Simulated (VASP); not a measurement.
# GaSb (R3m) in VASP: notebook

Runs on GaSb. Level: PBE. Tasks: single point.

All numbers are computed with VASP 6.6.1; they aren't measurements. Logs are shortened: lines on timing, memory, paths and dates and some standing lists are left out, and cuts for length are marked.

### Step 1. The cell of the first run

It takes space group R3m (No. 160, trigonal). The conventional cell has a = 4.328 Å, b = 4.328 Å, c = 10.843 Å, α = 90.00°, β = 90.00°, γ = 120.00°. Ga (site symmetry 3m) has 4 Sb at 2.66 to 2.69 Å within 3.5 Å. Within 3.5 Å of Sb (site symmetry 3m) lie 4 Ga at 2.66 to 2.69 Å.

### Step 2. Single point, PBE (strained cell)

File INCAR:

```
SYSTEM = GaSb
  PREC = Accurate
  ENCUT = 500
  EDIFF = 1E-6
  ISMEAR = 0
  SIGMA = 0.1
  LREAL = .FALSE.
  LASPH = .TRUE.
  NELM = 120
  ALGO = Normal
  ISIF = 2
  LWAVE = .FALSE.
  LCHARG = .FALSE.
  GGA = PE
  NBANDS = 16
  GGA_COMPAT = .FALSE.
```

File KPOINTS:

```
regular mesh
0
G
  12 12 12
  0 0 0
```

File POSCAR:

```
GaSb
1.0
    0.0466154363      3.1067939007      3.1067939007
    3.1067939007      0.0466154363      3.1067939007
    3.1067939007      3.1067939007      0.0466154363
Ga Sb
1 1
Direct
    0.0010472130      0.0010472130      0.0010472130
    0.2489527870      0.2489527870      0.2489527870
```

Potentials or basis: VASP PAW PBE potentials, release 64 (Ga_d, Sb).

The run is started by

```sh
> cat potpaw_PBE.64/Ga_d/POTCAR potpaw_PBE.64/Sb/POTCAR > POTCAR
> mpirun -np 1 vasp_std > vasp.out
```

OUTCAR:

```text
SYSTEM = GaSb
   PREC = Accurate
   ENCUT = 500
   EDIFF = 1E-6
   ISMEAR = 0
   LREAL = .FALSE.
   LASPH = .TRUE.
   NELM = 120
   ISIF = 2
   GGA = PE

 ion  position               nearest neighbor table
   1  0.001  0.001  0.001-   2 2.66   2 2.66   2 2.66   2 2.69
   2  0.249  0.249  0.249-   1 2.66   1 2.66   1 2.66   1 2.69

  LATTYP: Found a trigonal (rhomboedric) cell.
 ALAT       =     4.3939173504
 COS(alpha) =     0.5149463892

  Lattice vectors:

 A1 = (   0.0466154363,   3.1067939007,   3.1067939007)
 A2 = (   3.1067939007,   0.0466154363,   3.1067939007)
 A3 = (   3.1067939007,   3.1067939007,   0.0466154363)

Analysis of symmetry for initial positions (statically):
=====================================================================
 Subroutine PRICEL returns:
 Original cell was already a primitive cell.

 Routine SETGRP: Setting up the symmetry group for a
 trigonal (rhombohedral) supercell.

 Subroutine GETGRP returns: Found  6 space group operations
 (whereof  6 operations were pure point group operations)
 out of a pool of 12 trial point group operations.

The static configuration has the point symmetry C_3v.

Analysis of symmetry for dynamics (positions and initial velocities):
=====================================================================
 Subroutine PRICEL returns:
 Original cell was already a primitive cell.

 Routine SETGRP: Setting up the symmetry group for a
 trigonal (rhombohedral) supercell.

 Subroutine GETGRP returns: Found  6 space group operations
 (whereof  6 operations were pure point group operations)
 out of a pool of 12 trial point group operations.

The dynamic configuration has the point symmetry C_3v.

 Subroutine INISYM returns: Found  6 space group operations
 (whereof  6 operations are pure point group operations),
 and found     1 'primitive' translations

----------------------------------------------------------------------------------------

                                     Primitive cell

  volume of cell :      58.6249

  direct lattice vectors                    reciprocal lattice vectors
     0.046615436  3.106793901  3.106793901    -0.164605811  0.162172517  0.162172517
     3.106793901  0.046615436  3.106793901     0.162172517 -0.164605811  0.162172517
     3.106793901  3.106793901  0.046615436     0.162172517  0.162172517 -0.164605811

  length of vectors
     4.393917350  4.393917350  4.393917350     0.282302893  0.282302893  0.282302893

  position of ions in fractional coordinates (direct lattice)
     0.001047213  0.001047213  0.001047213
     0.248952787  0.248952787  0.248952787

  ion indices of the primitive-cell ions
   primitive index   ion index
                 1           1
                 2           2

----------------------------------------------------------------------------------------

 KPOINTS: regular mesh

Automatic generation of k-mesh.
 Grid dimensions read from file:
 generate k-points for:   12   12   12

 Generating k-lattice:

  Cartesian coordinates                     Fractional coordinates (reciprocal lattice)
    -0.013717151  0.013514376  0.013514376     0.083333333  0.000000000 -0.000000000
     0.013514376 -0.013717151  0.013514376     0.000000000  0.083333333 -0.000000000
     0.013514376  0.013514376 -0.013717151     0.000000000  0.000000000  0.083333333

  Length of vectors
     0.023525241  0.023525241  0.023525241

  Shift w.r.t. Gamma in fractional coordinates (k-lattice)
     0.000000000  0.000000000  0.000000000

 Subroutine IBZKPT returns following result:
 ===========================================

 Found    189 irreducible k-points:

 Following reciprocal coordinates:
            Coordinates               Weight
  0.000000  0.000000  0.000000      1.000000
  0.083333  0.000000 -0.000000      6.000000
  0.166667 -0.000000 -0.000000      6.000000
  0.250000  0.000000  0.000000      6.000000
  0.333333 -0.000000 -0.000000      6.000000
  0.416667  0.000000  0.000000      6.000000
[... 16 lines left out ...]
  0.500000  0.166667 -0.000000     12.000000
 -0.416667  0.166667 -0.000000     12.000000
 [... further k-points ...]
   k-points           NKPTS =    189   k-points in BZ     NKDIM =    189   number of bands    NBANDS=     16
   number of dos      NEDOS =    301   number of ions     NIONS =      2
   total plane-waves  NPLWV =  32768
   dimension x,y,z NGX =    32 NGY =   32 NGZ =   32
   dimension x,y,z NGXF=    64 NGYF=   64 NGZF=   64
   ions per type =               1   1
   NGX,Y,Z   is equivalent  to a cutoff of  12.11, 12.11, 12.11 a.u.
   NGXF,Y,Z  is equivalent  to a cutoff of  24.21, 24.21, 24.21 a.u.
 SYSTEM =  GaSb
   PREC   = accura    normal or accurate (medium, high low for compatibility)
   ISTART =      0    job   : 0-new  1-cont  2-samecut
   ICHARG =      2    charge: 1-file 2-atom 10-const
   ISPIN  =      1    spin polarized calculation?
   LNONCOLLINEAR =      F non collinear calculations
   LSORBIT =      F    spin-orbit coupling
   LASPH  =      T    aspherical Exc in radial PAW
   ENCUT  =  500.0 eV  36.75 Ry    6.06 a.u.   8.01  8.01  8.01*2*pi/ulx,y,z
   NELM   =    120;   NELMIN=  2; NELMDL= -5     # of ELM steps
   EDIFF  = 0.1E-05   stopping-criterion for ELM
   LREAL  =      F    real-space projection
   EDIFFG = 0.1E-04   stopping-criterion for IOM
   NSW    =      0    number of steps for IOM
   IBRION =     -1    ionic relax: 0-MD 1-quasi-New 2-CG
   NFREE  =      0    steps in history (QN), initial steepest desc. (CG)
   ISIF   =      2    stress and relaxation
   ISYM   =      2    0-nonsym 1-usesym 2-fastsym
   POTIM  = 0.5000    time-step for ionic-motion
   TEBEG  =    0.0;   TEEND  =   0.0 temperature during run
   PSTRESS=    0.0 pullay stress
   NELECT =      18.0000    total number of electrons
   NUPDOWN=      -1.0000    fix difference up-down
   EMIN   =  10.00;   EMAX   =-10.00  energy-range for DOS
   EFERMI =   0.00;   METHOD = LEGACY
   ISMEAR =     0;   SIGMA  =   0.10  broadening in eV -4-tet -1-fermi 0-gaus
   EFERMI_NEDOS =   21; number of points for ismear=-14 and -15
   IALGO  =     38    algorithm
   IMIX   =      4    mixing-type and parameters
     AMIX     =   0.40;   BMIX     =  1.00
     AMIX_MAG =   1.60;   BMIX_MAG =  1.00
  volume/ion in A,a.u.               =      29.31       197.81
  Fermi-wavevector in a.u.,A,eV,Ry     =   1.104430  2.087071 16.595931  1.219767
  Thomas-Fermi vector in A             =   2.240903
   LORBIT       =      0    0 simple, 1 ext, 2 COOP (PROOUT), +10 PAW based schemes
   GGA     = PE    functional components
   LHFCALC =     F    Hartree Fock is set to
   AEXX    =    0.0000 exact exchange contribution
   IVDW    =     0    specifies the selected vdW correction
   LEPSILON=     F    determine dielectric tensor
   LRPA    =     F    only Hartree local field effects (RPA)
 non-spin polarized calculation
 Gauss-broadening in eV      SIGMA  =   0.10
  energy-cutoff  :      500.00
  volume of cell :       58.62
 maximum number of plane-waves:      1504
   NGX = 17   NGY = 17   NGZ = 17

 number of electron      17.9999996 magnetization

 Free energy of the ion-electron system (eV)
  ---------------------------------------------------
  ext. energy  EPLUGINS =         0.00000000
  ---------------------------------------------------
  free energy    TOTEN  =        -7.36315575 eV

  energy without entropy =       -7.36303148  energy(sigma->0) =       -7.36309362

 E-fermi :   4.7150     XC(G=0):  -8.9868

 val. band max:        4.6879388991   @ k =   0.0000   0.0000   0.0000
 cond. band min:       4.9164600468   @ k =   0.5000   0.0000   0.0000
 fundamental gap:      0.2285211476
 Fermi energy:         4.7150351529

 k-point     1 :       0.0000    0.0000    0.0000
  band No.  band energies     occupation
      1     -10.3582      2.00000
      2     -10.3580      2.00000
      3     -10.3580      2.00000
      4     -10.3119      2.00000
      5     -10.3119      2.00000
      6      -6.6840      2.00000
[... 8 lines left out ...]
     15      13.1793      0.00000
     16      13.1793      0.00000

 k-point     2 :       0.0833    0.0000   -0.0000
  band No.  band energies     occupation
      1     -10.3599      2.00000
      2     -10.3574      2.00000
      3     -10.3573      2.00000
      4     -10.3121      2.00000
      5     -10.3120      2.00000
      6      -6.6136      2.00000
[... 8 lines left out ...]
     15      12.6422      0.00000
     16      12.7044      0.00000

 k-point     3 :       0.1667   -0.0000   -0.0000
  band No.  band energies     occupation
      1     -10.3647      2.00000
      2     -10.3553      2.00000
      3     -10.3553      2.00000
      4     -10.3123      2.00000
      5     -10.3120      2.00000
      6      -6.4068      2.00000
[... 8 lines left out ...]
     15      12.1404      0.00000
     16      12.2692      0.00000

 k-point     4 :       0.2500    0.0000    0.0000
  band No.  band energies     occupation
      1     -10.3713      2.00000
      2     -10.3527      2.00000
      3     -10.3526      2.00000
      4     -10.3125      2.00000
      5     -10.3119      2.00000
      6      -6.0790      2.00000
[... 8 lines left out ...]
     15      12.0837      0.00000
     16      12.2876      0.00000
[... 324 lines left out ...]
 k-point    22 :       0.4167    0.1667   -0.0000
  band No.  band energies     occupation
      1     -10.3841      2.00000
      2     -10.3472      2.00000
      3     -10.3452      2.00000
      4     -10.3151      2.00000
      5     -10.3105      2.00000
      6      -5.3096      2.00000
[... 8 lines left out ...]
     15      13.6005      0.00000
     16      14.4277      0.00000

 k-point    23 :       0.5000    0.1667   -0.0000
  band No.  band energies     occupation
      1     -10.3866      2.00000
      2     -10.3466      2.00000
      3     -10.3445      2.00000
      4     -10.3141      2.00000
      5     -10.3111      2.00000
      6      -4.9672      2.00000
[... 8 lines left out ...]
     15      14.1372      0.00000
     16      14.5570      0.00000

 k-point    24 :      -0.4167    0.1667   -0.0000
  band No.  band energies     occupation
      1     -10.3866      2.00000
      2     -10.3466      2.00000
      3     -10.3450      2.00000
      4     -10.3130      2.00000
      5     -10.3119      2.00000
      6      -4.9052      2.00000
[... 8 lines left out ...]
     15      13.2190      0.00000
     16      13.7831      0.00000

 [... further k-points ...]

------------------------ aborting loop because EDIFF is reached ----------------------------------------

  FORCE on cell =-STRESS in cart. coord.  units (eV):
  Direction    XX          YY          ZZ          XY          YZ          ZX
  --------------------------------------------------------------------------------------
  -------------------------------------------------------------------------------------
  Total        0.4184579      0.4184579      0.4184579     -0.2128265     -0.2128265     -0.2128265
  in kB       11.4361661     11.4361661     11.4361661     -5.8164021     -5.8164021     -5.8164021
  external PRESSURE =      11.4361661 kB  Pullay stress =       0.0000000 kB

 VOLUME and BASIS-vectors are now :
 -----------------------------------------------------------------------------
  energy-cutoff  :      500.00
  volume of cell :       58.62
      direct lattice vectors                 reciprocal lattice vectors
     0.046615436  3.106793901  3.106793901    -0.164605811  0.162172517  0.162172517
     3.106793901  0.046615436  3.106793901     0.162172517 -0.164605811  0.162172517
     3.106793901  3.106793901  0.046615436     0.162172517  0.162172517 -0.164605811

 POSITION                                       TOTAL-FORCE (eV/Angst)
 -----------------------------------------------------------------------------------
      0.00656      0.00656      0.00656         0.000230      0.000230      0.000230
      1.55850      1.55850      1.55850        -0.000230     -0.000230     -0.000230
 -----------------------------------------------------------------------------------
    total drift:                               -0.000594     -0.000594     -0.000594

  FREE ENERGIE OF THE ION-ELECTRON SYSTEM (eV)
  ---------------------------------------------------
  free  energy   TOTEN  =        -7.3631557491 eV

  energy  without entropy=       -7.3630314841  energy(sigma->0) =       -7.36309362
```

It took 2.6 min on 1 thread of Intel Xeon 8259CL, shared host; peak memory 0.31 GiB.

What came out:

```
Free energy            : -7.3632 eV
Pressure               : 1.1 GPa
Band gap on the k mesh : zero (filled and empty bands touch)
```

Stress tensor (GPa, compression positive):
```
 1.14 -0.58 -0.58
-0.58  1.14 -0.58
-0.58 -0.58  1.14
```

Levels at points of the mesh, in eV from the Fermi level:
| k point | band 5 | band 6 | band 7 | band 8 | band 9 | band 10 | band 11 | band 12 | band 13 | band 14 |
| --- | --- | --- | --- | --- | --- | --- | --- | --- | --- | --- |
| (0.00, 0.00, 0.00) | -15.03 | -11.40 | -0.28 | -0.15 | -0.03 | -0.03 | 2.59 | 2.76 | 2.76 | 5.71 |
| (0.50, 0.00, 0.00) | -15.03 | -9.81 | -6.33 | -1.28 | -1.19 | 0.20 | 3.61 | 3.67 | 6.36 | 9.06 |
| (0.50, 0.50, 0.00) | -15.02 | -9.04 | -6.79 | -2.65 | -2.50 | 0.82 | 1.24 | 8.39 | 8.44 | 9.79 |
| (0.50, 0.50, 0.50) | -15.03 | -9.92 | -6.36 | -1.10 | -1.10 | 0.47 | 3.75 | 3.75 | 6.50 | 9.00 |

Caveat: the cell differs from its parent crystal (strained cell); semilocal functionals underestimate gaps, and a narrow one can read as zero; spin-orbit coupling is left out, which moves the levels of the heavy elements.

[end of part 1 of 2]

The gap in the log of VASP goes by the Fermi energy; the results here count the filled bands.